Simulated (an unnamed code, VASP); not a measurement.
## BP: VASP beside the unnamed code

```
B P
1.0
    -0.07033    2.28872    2.28872
     2.28872   -0.07033    2.28872
     2.28872    2.28872   -0.07033
B P
1 1
Direct
  0.99903 0.99903 0.99903
  0.25097 0.25097 0.25097
```

Change from the starting cell: epitaxial_111 strain +4.0%.

Alike in both runs: task single point; functional PBE; k mesh 10 × 10 × 10; occupations fermi-dirac, width 0.02 eV; no spin polarisation.

|  | VASP | unnamed code |
| --- | --- | --- |
| version | VASP 6.6.1 | unnamed code |
| potentials or method | VASP PAW PBE potentials, release 64 (B, P) | plane waves, PAW |
| plane-wave cutoff (eV) | 520 | 420 |
| valence electrons in the cell | 8 | 8 |

The unnamed code gave:

| Item | Value |
| --- | --- |
| gap on the k mesh at the Fermi level (eV) | 1.13 |
| pressure (GPa) | -8.9 |
| traceless stress, the component that is largest in VASP (GPa) | 5.00 |
| rms of the force components (eV/Å) | 0.020 |

Question: Which values does VASP return?

Answer: gap on the k mesh at the Fermi level (eV): 1.12; pressure (GPa): -9.1; traceless stress, the component that is largest in VASP (GPa): 5.01; rms of the force components (eV/Å): 0.019.

Atom by atom the forces differ by 0.001 eV/Å (rms over components). The functional is the same, so the differences come from potentials, cutoffs and numerics.

Run times:

- unnamed code: 1.8 s of wall time on 2 threads of an AMD EPYC 7R13 (Zen 3), started by `dft run input.yaml --threads 2 --pin off --max-ram 29491MiB --backend cpu --events-out ev --progress --plain --runs-dir out`.

Each time is that of a single run on a shared host, so it is rough. A run may also have computed things that aren't shown. The unnamed code was a development build.
